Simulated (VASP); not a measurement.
# ZnInO (P4/nmm) in VASP: a series of runs

The runs below take ZnInO through relaxation of cell and atoms, single point, with PBE.

All numbers are computed with VASP 6.6.1; they aren't measurements. Logs are shortened: lines on timing, memory, paths and dates and some standing lists are left out, and cuts for length are marked.

### 1 The cell of the first run

It takes space group P4/nmm (No. 129, tetragonal). Conventional cell: a = 3.870 Å, b = 3.870 Å, c = 7.339 Å, α = 90.00°, β = 90.00°, γ = 90.00°. Within 3.5 Å of Zn (site symmetry -4m2) lie 4 O at 2.62 Å and 4 Zn at 2.74 Å and 4 In at 3.20 Å. In (site symmetry 4mm) has 5 O at 2.85 to 3.01 Å and 4 Zn at 3.20 Å and 8 In at 3.53 to 3.87 Å within 3.9 Å. O (site symmetry 4mm) has 4 Zn at 2.62 Å and 5 In at 2.85 to 3.01 Å within 3.5 Å.

The cell was generated, and may not be a known phase.

### 2 Relaxation of cell and atoms, PBE

File INCAR:

```
SYSTEM = ZnInO
PREC = Accurate
ENCUT = 600
EDIFF = 1E-6
ISMEAR = 0
SIGMA = 0.1
LREAL = .False.
LASPH = .True.
NELM = 60
ALGO = Normal
ISIF = 3
LWAVE = .False.
LCHARG = .False.
GGA = PE
IBRION = 2
NSW = 90
EDIFFG = -0.04
```

File KPOINTS:

```
Automatic mesh
0
Gamma
  4 4 4
  0 0 0
```

File POSCAR:

```
ZnInO
1.0
    3.8698227700      0.0000000000      0.0000000000
    0.0000000000      3.8698227700      0.0000000000
    0.0000000000      0.0000000000      7.3385141200
Zn In O
2 2 2
Direct
    0.0000000000      0.0000000000      0.0000000000
    0.5000000000      0.5000000000      0.0000000000
    0.0000000000      0.5000000000      0.3480840600
    0.5000000000      0.0000000000      0.6519159400
    0.0000000000      0.5000000000      0.7586429100
    0.5000000000      0.0000000000      0.2413570900
```

Potentials or basis: VASP PAW PBE potentials, release 64 (Zn, In_d, O).

Started as:

```
> cat potpaw_PBE.64/Zn/POTCAR potpaw_PBE.64/In_d/POTCAR potpaw_PBE.64/O/POTCAR > POTCAR
> mpirun -np 1 vasp_std > vasp.out
```

OUTCAR:

```text
SYSTEM = ZnInO
   PREC = Accurate
   ENCUT = 600
   EDIFF = 1E-6
   ISMEAR = 0
   LREAL = .False.
   LASPH = .True.
   NELM = 60
   ISIF = 3
   GGA = PE
   IBRION = 2
   NSW = 90
   EDIFFG = -0.04

 ion  position               nearest neighbor table
   1  0.000  0.000  0.000-   2 2.74   2 2.74   2 2.74   2 2.74   3 3.20   4 3.20   4 3.20   3 3.20

   2  0.500  0.500  0.000-   1 2.74   1 2.74   1 2.74   1 2.74   4 3.20   4 3.20   3 3.20   3 3.20

   3  0.000  0.500  0.348-   6 2.85   6 2.85   6 2.85   6 2.85   2 3.20   2 3.20   1 3.20   1 3.20
                             4 3.53   4 3.53   4 3.53   4 3.53
   4  0.500  0.000  0.652-   5 2.85   5 2.85   5 2.85   5 2.85   2 3.20   1 3.20   1 3.20   2 3.20
                             3 3.53   3 3.53   3 3.53   3 3.53
   5  0.000  0.500  0.759-   4 2.85   4 2.85   4 2.85   4 2.85
   6  0.500  0.000  0.241-   3 2.85   3 2.85   3 2.85   3 2.85

  LATTYP: Found a simple tetragonal cell.
 ALAT       =     3.8698227700
 C/A-ratio  =     1.8963437233

  Lattice vectors:

 A1 = (   3.8698227700,   0.0000000000,   0.0000000000)
 A2 = (   0.0000000000,   3.8698227700,   0.0000000000)
 A3 = (   0.0000000000,   0.0000000000,   7.3385141200)

Analysis of symmetry for initial positions (statically):
=====================================================================
 Subroutine PRICEL returns:
 Original cell was already a primitive cell.

 Routine SETGRP: Setting up the symmetry group for a
 simple tetragonal supercell.

 Subroutine GETGRP returns: Found 16 space group operations
 (whereof  8 operations were pure point group operations)
 out of a pool of 16 trial point group operations.

The static configuration has the point symmetry D_2d.
 The point group associated with its full space group is D_4h.

Analysis of symmetry for dynamics (positions and initial velocities):
=====================================================================
 Subroutine PRICEL returns:
 Original cell was already a primitive cell.

 Routine SETGRP: Setting up the symmetry group for a
 simple tetragonal supercell.

 Subroutine GETGRP returns: Found 16 space group operations
 (whereof  8 operations were pure point group operations)
 out of a pool of 16 trial point group operations.

The dynamic configuration has the point symmetry D_2d.
 The point group associated with its full space group is D_4h.

 Subroutine INISYM returns: Found 16 space group operations
 (whereof  8 operations are pure point group operations),
 and found     1 'primitive' translations

[... 89 lines left out ...]
   ISPIN  =      1    spin polarized calculation?
   LNONCOLLINEAR =      F non collinear calculations
   LSORBIT =      F    spin-orbit coupling
   LASPH  =      T    aspherical Exc in radial PAW
   ENCUT  =  600.0 eV  44.10 Ry    6.64 a.u.   7.73  7.73 14.66*2*pi/ulx,y,z
   NELM   =     60;   NELMIN=  2; NELMDL= -5     # of ELM steps
   EDIFF  = 0.1E-05   stopping-criterion for ELM
   LREAL  =      F    real-space projection
   EDIFFG = -.4E-01   stopping-criterion for IOM
   NSW    =     90    number of steps for IOM
   IBRION =      2    ionic relax: 0-MD 1-quasi-New 2-CG
   NFREE  =      1    steps in history (QN), initial steepest desc. (CG)
   ISIF   =      3    stress and relaxation
   ISYM   =      2    0-nonsym 1-usesym 2-fastsym
   POTIM  = 0.5000    time-step for ionic-motion
   TEBEG  =    0.0;   TEEND  =   0.0 temperature during run
   PSTRESS=    0.0 pullay stress
   NELECT =      62.0000    total number of electrons
   NUPDOWN=      -1.0000    fix difference up-down
   EMIN   =  10.00;   EMAX   =-10.00  energy-range for DOS
   EFERMI =   0.00;   METHOD = LEGACY
   ISMEAR =     0;   SIGMA  =   0.10  broadening in eV -4-tet -1-fermi 0-gaus
   EFERMI_NEDOS =   21; number of points for ismear=-14 and -15
   IALGO  =     38    algorithm
   IMIX   =      4    mixing-type and parameters
     AMIX     =   0.40;   BMIX     =  1.00
     AMIX_MAG =   1.60;   BMIX_MAG =  1.00
  volume/ion in A,a.u.               =      18.32       123.60
  Fermi-wavevector in a.u.,A,eV,Ry     =   1.352722  2.556274 24.896722  1.829857
  Thomas-Fermi vector in A             =   2.480037
   LORBIT       =      0    0 simple, 1 ext, 2 COOP (PROOUT), +10 PAW based schemes
   GGA     = PE    functional components
   LHFCALC =     F    Hartree Fock is set to
   AEXX    =    0.0000 exact exchange contribution
   IVDW    =     0    specifies the selected vdW correction
   LEPSILON=     F    determine dielectric tensor
   LRPA    =     F    only Hartree local field effects (RPA)
 conjugate gradient relaxation of ions
 non-spin polarized calculation
 Gauss-broadening in eV      SIGMA  =   0.10
  energy-cutoff  :      600.00
  volume of cell :      109.90
 maximum number of plane-waves:      3696
 NGX is ok and might be reduce to    32
   NGX = 15   NGY = 15   NGZ = 29

--------------------------------------- Ionic step        1  -------------------------------------------

 number of electron      61.9999964 magnetization

 Free energy of the ion-electron system (eV)
  ---------------------------------------------------
  ext. energy  EPLUGINS =         0.00000000
  ---------------------------------------------------
  free energy    TOTEN  =       -18.04221752 eV

  energy without entropy =      -18.01760193  energy(sigma->0) =      -18.02990973

------------------------ aborting loop because EDIFF is reached ----------------------------------------

  FORCE on cell =-STRESS in cart. coord.  units (eV):
  Direction    XX          YY          ZZ          XY          YZ          ZX
  --------------------------------------------------------------------------------------
  -------------------------------------------------------------------------------------
  Total       -4.8524444     -4.8524444     -4.4321443      0.0000000      0.0000000      0.0000000
  in kB      -70.7425747    -70.7425747    -64.6151242      0.0000000      0.0000000      0.0000000
  external PRESSURE =     -68.7000912 kB  Pullay stress =       0.0000000 kB
[... 1558 lines left out ...]
     36       7.4034      0.00000
     37      11.2594      0.00000

[... ionic steps 4 to 16 ...]

--------------------------------------- Ionic step       17  -------------------------------------------

 number of electron      61.9999975 magnetization

------------------------ aborting loop because EDIFF is reached ----------------------------------------
[... 75 lines left out ...]
--------------------------------------- Ionic step       19  -------------------------------------------

 number of electron      61.9999968 magnetization

 Free energy of the ion-electron system (eV)
  ---------------------------------------------------
  ext. energy  EPLUGINS =         0.00000000
  ---------------------------------------------------
  free energy    TOTEN  =       -20.55979951 eV

  energy without entropy =      -20.54253826  energy(sigma->0) =      -20.55116888

 E-fermi :   3.3760     XC(G=0):  -9.3859

 val. band max:        3.3017673745   @ k =   0.5000   0.2500   0.2500
 cond. band min:       3.4030406237   @ k =   0.5000   0.2500   0.0000
 fundamental gap:      0.1012732492
 Fermi energy:         3.3759893455
[... 751 lines left out ...]
  FREE ENERGIE OF THE ION-ELECTRON SYSTEM (eV)
  ---------------------------------------------------
  free  energy   TOTEN  =       -20.5597995094 eV

  energy  without entropy=      -20.5425382591  energy(sigma->0) =      -20.55116888

 reached required accuracy - stopping structural energy minimisation
```

OSZICAR:

```text
N       E                     dE             d eps       ncg     rms          rms(c)
DAV:   1     0.636996007415E+03    0.63700E+03   -0.33126E+04  1332   0.258E+03
DAV:   2     0.840211652505E+02   -0.55297E+03   -0.53645E+03  1337   0.564E+02
[... 218 lines left out ...]
DAV:   6    -0.205601273206E+02   -0.21683E-04   -0.12873E-02  1752   0.111E+00    0.216E-01
DAV:   7    -0.205599722959E+02    0.15502E-03   -0.66968E-03  1594   0.541E-01    0.138E-01
DAV:   8    -0.205598035845E+02    0.16871E-03   -0.80224E-04  1489   0.210E-01    0.599E-02
DAV:   9    -0.205598062906E+02   -0.27060E-05   -0.38001E-04  1831   0.127E-01    0.258E-02
DAV:  10    -0.205597997263E+02    0.65643E-05   -0.37609E-05  1788   0.723E-02    0.134E-02
DAV:  11    -0.205597995094E+02    0.21691E-06   -0.96235E-06  1627   0.178E-02
  19 F= -.20559800E+02 E0= -.20551169E+02  d E =-.567691E-01
```

Run time: 9.1 min. Hardware: 1 thread of AMD EPYC 9R45 (Zen 5), shared host; peak memory 0.26 GiB.

Results:

- Free energy: -20.5598 eV
- Relaxed volume: 20.98 Å³/atom
- Relaxed cell: a = 3.860 Å, b = 3.860 Å, c = 8.448 Å, α = 90.00°, β = 90.00°, γ = 90.00°
- Space group after relaxing (to 0.1 Å): P4/nmm (No. 129)
- Energy gained by relaxing: 419.6 meV/atom
- Ionic steps: 19
- Pressure after relaxing: 0.0 GPa
- Largest force after relaxing: 0.039 eV/Å
- Band gap on the k mesh: zero (bands 31 and 32 overlap by 1.81 eV)

Forces in eV/Å, atoms in the order of the input:
```
Zn   0.000  0.000  0.000
Zn   0.000  0.000  0.000
In   0.000  0.000 -0.022
In   0.000  0.000  0.022
O    0.000  0.000 -0.039
O    0.000  0.000  0.039
```

Stress tensor (GPa, compression positive):
```
-0.09  0.00  0.00
 0.00 -0.09  0.00
 0.00  0.00  0.12
```

The path:
| step | energy change (eV) | largest force (eV/Å) | pressure (GPa) | volume (Å³) |
| --- | --- | --- | --- | --- |
| 1 | 0.0000 | 0.9434 | -6.87 | 109.90 |
| 2 | -0.3715 | 0.9960 | -0.50 | 97.87 |
| 3 | -0.3859 | 0.9842 | 1.73 | 94.69 |
| 4 | -0.5199 | 1.1022 | 2.28 | 94.44 |
| 5 | -0.9612 | 1.2086 | 4.25 | 93.66 |
| 6 | -1.5705 | 0.3239 | 11.70 | 92.07 |
| 7 | -1.6237 | 0.2687 | 11.45 | 92.67 |
| 8 | -1.7633 | 0.1641 | 10.83 | 94.48 |
| 9 | -1.9591 | 0.2684 | 10.18 | 98.18 |
| 10 | -2.1353 | 0.7122 | 9.26 | 105.85 |
| 11 | -2.3309 | 0.3693 | 5.53 | 109.62 |
| 12 | -2.4578 | 0.0661 | 0.97 | 115.63 |
| 13 | -2.4608 | 0.1309 | 0.31 | 116.69 |
| 14 | -2.4608 | 0.1441 | 0.18 | 116.91 |
| 15 | -2.4628 | 0.1398 | 0.13 | 117.11 |
| 16 | -2.4687 | 0.1293 | 0.17 | 117.70 |
| 17 | -2.4802 | 0.1088 | 0.10 | 118.87 |
| 18 | -2.5000 | 0.0812 | 0.04 | 121.21 |
| 19 | -2.5176 | 0.0390 | -0.02 | 125.86 |

Final structure:
```
Zn In O
1.0
     3.85990    0.00000    0.00000
     0.00000    3.85990    0.00000
     0.00000    0.00000    8.44768
Zn In O
2 2 2
Direct
  0.00000 0.00000 0.00000
  0.50000 0.50000 0.00000
  0.00000 0.50000 0.37593
  0.50000 0.00000 0.62407
  0.00000 0.50000 0.92557
  0.50000 0.00000 0.07443
```

Caveat: the k points lie up to 0.41 Å⁻¹ apart in the final cell, too coarse for converged energies and pressures of a metal; a cell axis changed by over 15 % at a fixed basis, so the end point is rough; spin-orbit coupling is left out, which moves the levels of the heavy elements.

(Continued in part 2 of 2.)

The gap in the log of VASP goes by the Fermi energy; the results here count the filled bands.